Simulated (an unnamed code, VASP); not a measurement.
## Sb in VASP and in the unnamed code

The input INCAR:

```
SYSTEM = Sb
PREC = Accurate
ENCUT = 520
EDIFF = 1E-7
ISMEAR = -1
SIGMA = 0.1
LREAL = .FALSE.
LASPH = .TRUE.
NELM = 80
ALGO = Normal
ISIF = 2
LWAVE = .FALSE.
LCHARG = .FALSE.
NBANDS = 18
```

File KPOINTS:

```
regular mesh
0
G
  13 13 4
  0 0 0
```

Contents of POSCAR:

```
Sb
1.0
    3.3975826972      0.0000000000      0.0000000000
   -1.6987913486      2.9423929272      0.0000000000
    0.0000000000      0.0000000000     11.5047148133
Sb
4
Direct
    1.0000000000      1.0000000000      1.0000000000
    1.0000000000      1.0000000000      0.5000000000
    0.3333333333      0.6666666667      0.2500000000
    0.6666666667      0.3333333333      0.7500000000
```

Input for the unnamed code:

```yaml
crystal:
  lattice:
    - [3.3975826972, 0.0, 0.0]
    - [-1.6987913486, 2.9423929272, 0.0]
    - [0.0, 0.0, 11.5047148133]
  atoms:
    - { symbol: Sb, position: [1.0, 1.0, 1.0] }
    - { symbol: Sb, position: [1.0, 1.0, 0.5] }
    - { symbol: Sb, position: [0.3333333333, 0.6666666667, 0.25] }
    - { symbol: Sb, position: [0.6666666667, 0.3333333333, 0.75] }
hamiltonian:
  xc: lda
  pseudopotentials:
    kind: paw
    paw:
      Sb: "pseudopotentials/Sb.paw"
basis:
  ecutwfc: 420
  fft_grid_basis: typed
kpoints:
  mp_grid: { grid: [13, 13, 4], shift: [0, 0, 0] }
magnetization:
  spin_polarized: false
scf:
  occupations: { method: fermi_dirac, width: 0.1 }
  lower_state_search: "off"
output:
  stress: true
```

Alike in both runs: task single point; functional LDA; k mesh 13 × 13 × 4; occupations fermi-dirac, width 0.1 eV; no spin polarisation.

|  | VASP | unnamed code |
| --- | --- | --- |
| version | VASP 6.6.1 | unnamed code |
| potentials or method | VASP PAW LDA potentials, release 64 (Sb), cutoff 520 eV | plane waves (420 eV) with PAW, scalar-relativistic |
| valence electrons in the cell | 20 | 60 |

```csv
,VASP,unnamed code,unnamed code less VASP
pressure (GPa),-6.0,-6.0,-0.02
```

LDA's correlation is that of Perdew and Zunger in VASP and of Perdew and Wang (1992) in the unnamed code. VASP's potentials hold 20 valence electrons a cell and the unnamed code's 60, so a difference there can come from the potentials and not from the codes.

Neither program's run includes spin-orbit coupling.

How long it took:

|  | VASP | unnamed code |
| --- | --- | --- |
| wall time | not given | 6 s |
| run on | 1 core | 2 threads |
| processor | AMD EPYC 7R13 (Zen 3) | Arm Neoverse V1 |
| launch command | `mpirun -np 1 vasp_std > vasp.out` | `dft run input.yaml --threads 2 --pin off --max-ram 5120MiB --backend cpu --events-out ev --progress --plain --runs-dir out` |

Each run was timed once on a host shared with other jobs, which can slow it. A time includes anything else that the run computed. The unnamed code was a development build.
